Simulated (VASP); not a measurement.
# SiC (flat sheet) in VASP: further runs

SiC (flat sheet) is run at these levels: PBEsol; tasks: single point.

All numbers are computed with VASP 6.6.1; they aren't measurements. Logs are shortened: lines on timing, memory, paths and dates and some standing lists are left out, and cuts for length are marked.

### Step 1. The cell of the first run

The cell holds a slab with vacuum, 2 atoms: a = 3.045 Å, b = 3.045 Å, c = 18.000 Å, α = 90.00°, β = 90.00°, γ = 120.00°.

### Step 2. Single point, PBEsol

Input file INCAR:

```
PREC     = Accurate       # precision mode
ENCUT    = 520            # plane-wave cutoff, eV
EDIFF    = 1E-6           # SCF threshold, eV
ISMEAR   = 0              # smearing method
SIGMA    = 0.1            # smearing width, eV
LREAL    = False          # projectors in reciprocal space
LASPH    = True           # aspherical terms in the spheres
NELM     = 120            # most SCF steps
ALGO     = Normal         # electronic algorithm
ISIF     = 2              # what is computed and relaxed
LWAVE    = False          # write WAVECAR
LCHARG   = True           # write CHGCAR
LDIPOL   = True         
IDIPOL   = 3            
DIPOL    = 0.5 0.5 0.500
GGA      = PS             # functional
LELF     = True           # ELF
LVHAR    = True         
LVACPOTAV= True         
NBANDS   = 11             # bands
GGA_COMPAT= False        
NELMDL   = -8
```

Input file KPOINTS:

```
regular mesh
0
Gamma
  6 6 1
```

Input file POSCAR:

```
SiC
1.0
    3.0445990000      0.0000000000      0.0000000000
   -1.5222990000      2.6367000000      0.0000000000
    0.0000000000      0.0000000000     18.0000000000
Si C
1 1
Direct
    0.3333333300      0.6666666700      0.5000000000
    0.6666666700      0.3333333300      0.5000000000
```

Potentials or basis: VASP PAW PBE potentials, release 64 (Si, C).

The run is started by

```bash
$ cat potpaw_PBE.64/Si/POTCAR potpaw_PBE.64/C/POTCAR > POTCAR
$ mpirun -np 1 vasp_std > vasp.out
```

OUTCAR:

```text
PREC = Accurate
   ENCUT = 520
   EDIFF = 1E-6
   ISMEAR = 0
   LREAL = False
   LASPH = True
   NELM = 120
   ISIF = 2
   GGA = PS
   NELMDL = -8

 ion  position               nearest neighbor table
   1  0.333  0.667  0.500-   2 1.76   2 1.76   2 1.76
   2  0.667  0.333  0.500-   1 1.76   1 1.76   1 1.76

  LATTYP: Found a hexagonal cell.
 ALAT       =     3.0445990000
 C/A-ratio  =     5.9121086225

  Lattice vectors:

 A1 = (   3.0445990000,   0.0000000000,   0.0000000000)
 A2 = (  -1.5222990000,   2.6367000000,   0.0000000000)
 A3 = (   0.0000000000,   0.0000000000,  18.0000000000)

Analysis of symmetry for initial positions (statically):
=====================================================================
 Subroutine PRICEL returns:
 Original cell was already a primitive cell.

 Routine SETGRP: Setting up the symmetry group for a
 hexagonal supercell.

 Subroutine GETGRP returns: Found 12 space group operations
 (whereof 12 operations were pure point group operations)
 out of a pool of 24 trial point group operations.

The static configuration has the point symmetry D_3h.

Analysis of symmetry for dynamics (positions and initial velocities):
=====================================================================
 Subroutine PRICEL returns:
 Original cell was already a primitive cell.

 Routine SETGRP: Setting up the symmetry group for a
 hexagonal supercell.

 Subroutine GETGRP returns: Found 12 space group operations
 (whereof 12 operations were pure point group operations)
 out of a pool of 24 trial point group operations.

The dynamic configuration has the point symmetry D_3h.

 Subroutine INISYM returns: Found 12 space group operations
 (whereof 12 operations are pure point group operations),
 and found     1 'primitive' translations

----------------------------------------------------------------------------------------

                                     Primitive cell

  volume of cell :     144.4985

  direct lattice vectors                    reciprocal lattice vectors
     3.044599000  0.000000000  0.000000000     0.328450479  0.189630916  0.000000000
    -1.522299000  2.636700000  0.000000000     0.000000000  0.379261956  0.000000000
     0.000000000  0.000000000 18.000000000     0.000000000  0.000000000  0.055555556

  length of vectors
     3.044599000  3.044598682 18.000000000     0.379261917  0.379261956  0.055555556

  position of ions in fractional coordinates (direct lattice)
     0.333333330  0.666666670  0.500000000
     0.666666670  0.333333330  0.500000000

  ion indices of the primitive-cell ions
   primitive index   ion index
                 1           1
                 2           2

----------------------------------------------------------------------------------------

 KPOINTS: regular mesh

Automatic generation of k-mesh.
 Grid dimensions read from file:
 generate k-points for:    6    6    1

 Generating k-lattice:

  Cartesian coordinates                     Fractional coordinates (reciprocal lattice)
     0.054741747  0.031605153  0.000000000     0.166666667  0.000000000  0.000000000
     0.000000000  0.063210326  0.000000000     0.000000000  0.166666667  0.000000000
     0.000000000  0.000000000  0.055555556     0.000000000  0.000000000  1.000000000

  Length of vectors
     0.063210319  0.063210326  0.055555556

  Shift w.r.t. Gamma in fractional coordinates (k-lattice)
     0.000000000  0.000000000  0.000000000

 Subroutine IBZKPT returns following result:
 ===========================================

 Found      7 irreducible k-points:

 Following reciprocal coordinates:
            Coordinates               Weight
  0.000000  0.000000  0.000000      1.000000
  0.166667 -0.000000  0.000000      6.000000
  0.333333 -0.000000  0.000000      6.000000
  0.500000 -0.000000  0.000000      3.000000
  0.166667  0.166667  0.000000      6.000000
  0.333333  0.166667  0.000000     12.000000
  0.333333  0.333333  0.000000      2.000000
   k-points           NKPTS =      7   k-points in BZ     NKDIM =      7   number of bands    NBANDS=     11
   number of dos      NEDOS =    301   number of ions     NIONS =      2
   total plane-waves  NPLWV =  80640
   dimension x,y,z NGX =    24 NGY =   24 NGZ =  140
   dimension x,y,z NGXF=    48 NGYF=   48 NGZF=  280
   ions per type =               1   1
   NGX,Y,Z   is equivalent  to a cutoff of  13.10, 13.10, 12.93 a.u.
   NGXF,Y,Z  is equivalent  to a cutoff of  26.21, 26.21, 25.86 a.u.
 SYSTEM =  unknown system
   PREC   = accura    normal or accurate (medium, high low for compatibility)
   ISTART =      0    job   : 0-new  1-cont  2-samecut
   ICHARG =      2    charge: 1-file 2-atom 10-const
   ISPIN  =      1    spin polarized calculation?
   LNONCOLLINEAR =      F non collinear calculations
   LSORBIT =      F    spin-orbit coupling
   LASPH  =      T    aspherical Exc in radial PAW
   ENCUT  =  520.0 eV  38.22 Ry    6.18 a.u.   5.66  5.66 33.47*2*pi/ulx,y,z
   NELM   =    120;   NELMIN=  2; NELMDL= -8     # of ELM steps
   EDIFF  = 0.1E-05   stopping-criterion for ELM
   LREAL  =      F    real-space projection
   EDIFFG = 0.1E-04   stopping-criterion for IOM
   NSW    =      0    number of steps for IOM
   IBRION =     -1    ionic relax: 0-MD 1-quasi-New 2-CG
   NFREE  =      0    steps in history (QN), initial steepest desc. (CG)
   ISIF   =      2    stress and relaxation
   ISYM   =      2    0-nonsym 1-usesym 2-fastsym
   POTIM  = 0.5000    time-step for ionic-motion
   TEBEG  =    0.0;   TEEND  =   0.0 temperature during run
   PSTRESS=    0.0 pullay stress
   NELECT =       8.0000    total number of electrons
   NUPDOWN=      -1.0000    fix difference up-down
   EMIN   =  10.00;   EMAX   =-10.00  energy-range for DOS
   EFERMI =   0.00;   METHOD = LEGACY
   ISMEAR =     0;   SIGMA  =   0.10  broadening in eV -4-tet -1-fermi 0-gaus
   EFERMI_NEDOS =   21; number of points for ismear=-14 and -15
   IALGO  =     38    algorithm
   IMIX   =      4    mixing-type and parameters
     AMIX     =   0.40;   BMIX     =  1.00
     AMIX_MAG =   1.60;   BMIX_MAG =  1.00
  volume/ion in A,a.u.               =      72.25       487.56
  Fermi-wavevector in a.u.,A,eV,Ry     =   0.623951  1.179096  5.296948  0.389315
  Thomas-Fermi vector in A             =   1.684337
   LORBIT       =      0    0 simple, 1 ext, 2 COOP (PROOUT), +10 PAW based schemes
   GGA     = PS    functional components
   LHFCALC =     F    Hartree Fock is set to
   AEXX    =    0.0000 exact exchange contribution
   IVDW    =     0    specifies the selected vdW correction
   LEPSILON=     F    determine dielectric tensor
   LRPA    =     F    only Hartree local field effects (RPA)
 non-spin polarized calculation
 Gauss-broadening in eV      SIGMA  =   0.10
  energy-cutoff  :      520.00
  volume of cell :      144.50
 maximum number of plane-waves:      3907
 NGX is ok and might be reduce to    24
   NGX = 11   NGY = 11   NGZ = 67

 number of electron       7.9999999 magnetization

 dipolmoment           0.000000      0.000000      0.000000 electrons x Angstroem

 Free energy of the ion-electron system (eV)
  ---------------------------------------------------
  ext. energy  EPLUGINS =         0.00000000
  ---------------------------------------------------
  free energy    TOTEN  =       -14.67133610 eV

  energy without entropy =      -14.67133610  energy(sigma->0) =      -14.67133610

 E-fermi :  -2.7062     XC(G=0):  -2.4333

 val. band max:       -3.2168773907   @ k =   0.3333   0.3333   0.0000
 cond. band min:      -0.6184032498   @ k =   0.5000  -0.0000   0.0000
 fundamental gap:      2.5984741409
 Fermi energy:        -2.7062171309

 k-point     1 :       0.0000    0.0000    0.0000
  band No.  band energies     occupation
      1     -17.0691      2.00000
      2      -7.1470      2.00000
      3      -4.4447      2.00000
      4      -4.4447      2.00000
      5      -0.0243      0.00000
      6       1.6598      0.00000
      7       1.9584      0.00000
      8       3.0548      0.00000
      9       3.3060      0.00000
     10       4.6223      0.00000
     11       4.6223      0.00000

 k-point     2 :       0.1667   -0.0000    0.0000
  band No.  band energies     occupation
      1     -16.5970      2.00000
      2      -6.6530      2.00000
      3      -6.1547      2.00000
      4      -4.9308      2.00000
      5       0.5976      0.00000
      6       2.1723      0.00000
      7       2.5395      0.00000
      8       3.2344      0.00000
      9       3.6860      0.00000
     10       4.1012      0.00000
     11       5.0480      0.00000

 k-point     3 :       0.3333   -0.0000    0.0000
  band No.  band energies     occupation
      1     -15.2635      2.00000
      2      -9.1979      2.00000
      3      -5.6963      2.00000
      4      -5.2620      2.00000
      5       1.1671      0.00000
      6       1.3486      0.00000
      7       3.0311      0.00000
      8       4.2072      0.00000
      9       4.4237      0.00000
     10       5.7640      0.00000
     11       5.8398      0.00000

 k-point     4 :       0.5000   -0.0000    0.0000
  band No.  band energies     occupation
      1     -13.9509      2.00000
      2     -11.1842      2.00000
      3      -6.0138      2.00000
      4      -3.9395      2.00000
      5      -0.6184      0.00000
      6       0.8628      0.00000
      7       4.9804      0.00000
      8       6.1604      0.00000
      9       6.5016      0.00000
     10       7.2328      0.00000
     11       7.3354      0.00000

 k-point     5 :       0.1667    0.1667    0.0000
  band No.  band energies     occupation
      1     -15.6882      2.00000
      2      -7.9987      2.00000
      3      -6.2325      2.00000
      4      -5.7020      2.00000
      5       1.6874      0.00000
      6       2.2290      0.00000
      7       3.4845      0.00000
      8       3.7690      0.00000
      9       3.8447      0.00000
     10       4.8733      0.00000
     11       5.3308      0.00000

 k-point     6 :       0.3333    0.1667    0.0000
  band No.  band energies     occupation
      1     -14.1506      2.00000
      2     -10.3168      2.00000
      3      -7.3667      2.00000
      4      -4.1054      2.00000
      5       0.0668      0.00000
      6       2.6409      0.00000
      7       4.4953      0.00000
      8       5.1215      0.00000
      9       6.1320      0.00000
     10       6.2464      0.00000
     11       6.8972      0.00000

 k-point     7 :       0.3333    0.3333    0.0000
  band No.  band energies     occupation
      1     -13.3284      2.00000
      2     -10.4355      2.00000
      3      -9.0299      2.00000
      4      -3.2169      2.00000
      5      -0.5239      0.00000
      6       3.6685      0.00000
      7       4.3014      0.00000
      8       5.7732      0.00000
      9       7.6145      0.00000
     10       8.5919      0.00000
     11       8.6375      0.00000

------------------------ aborting loop because EDIFF is reached ----------------------------------------

  FORCE on cell =-STRESS in cart. coord.  units (eV):
  Direction    XX          YY          ZZ          XY          YZ          ZX
  --------------------------------------------------------------------------------------
  -------------------------------------------------------------------------------------
  Total        1.7617427      1.7617426     -0.0056332      0.0000003      0.0000000      0.0000000
  in kB       19.5339352     19.5339340     -0.0624602      0.0000037      0.0000000      0.0000000
  external PRESSURE =      13.0018030 kB  Pullay stress =       0.0000000 kB

 VOLUME and BASIS-vectors are now :
 -----------------------------------------------------------------------------
  energy-cutoff  :      520.00
  volume of cell :      144.50
      direct lattice vectors                 reciprocal lattice vectors
     3.044599000  0.000000000  0.000000000     0.328450479  0.189630916  0.000000000
    -1.522299000  2.636700000  0.000000000     0.000000000  0.379261956  0.000000000
     0.000000000  0.000000000 18.000000000     0.000000000  0.000000000  0.055555556

 POSITION                                       TOTAL-FORCE (eV/Angst)
 -----------------------------------------------------------------------------------
      0.00000      1.75780      9.00000        -0.000000      0.000000      0.000000
      1.52230      0.87890      9.00000         0.000000     -0.000000      0.000000
 -----------------------------------------------------------------------------------
    total drift:                                0.000008      0.000005      0.000000

  FREE ENERGIE OF THE ION-ELECTRON SYSTEM (eV)
  ---------------------------------------------------
  free  energy   TOTEN  =       -14.6713361013 eV

  energy  without entropy=      -14.6713361013  energy(sigma->0) =      -14.67133610

 vacuum level on the upper side and lower side of the slab         1.875         1.875
```

It used 63 s of CPU time on 1 thread of Intel Xeon 8259CL, with other jobs on the host.

What came out:

| Quantity | Value |
| --- | --- |
| Free energy | -14.6713 eV |
| Band gap on the k mesh | 2.60 eV, indirect (least direct gap 2.69 eV) |

Levels at points of the mesh, in eV from the valence-band top:
```
           k point  band 1  band 2  band 3  band 4  band 5  band 6  band 7  band 8  band 9
(0.00, 0.00, 0.00)  -13.85   -3.93   -1.23   -1.23    3.19    4.88    5.18    6.27    6.52
(0.50, 0.00, 0.00)  -10.73   -7.97   -2.80   -0.72    2.60    4.08    8.20    9.38    9.72
```

Caveat: the PAW data sets were made with another functional, which shifts forces and pressure a little.

[end of part 1 of 2]
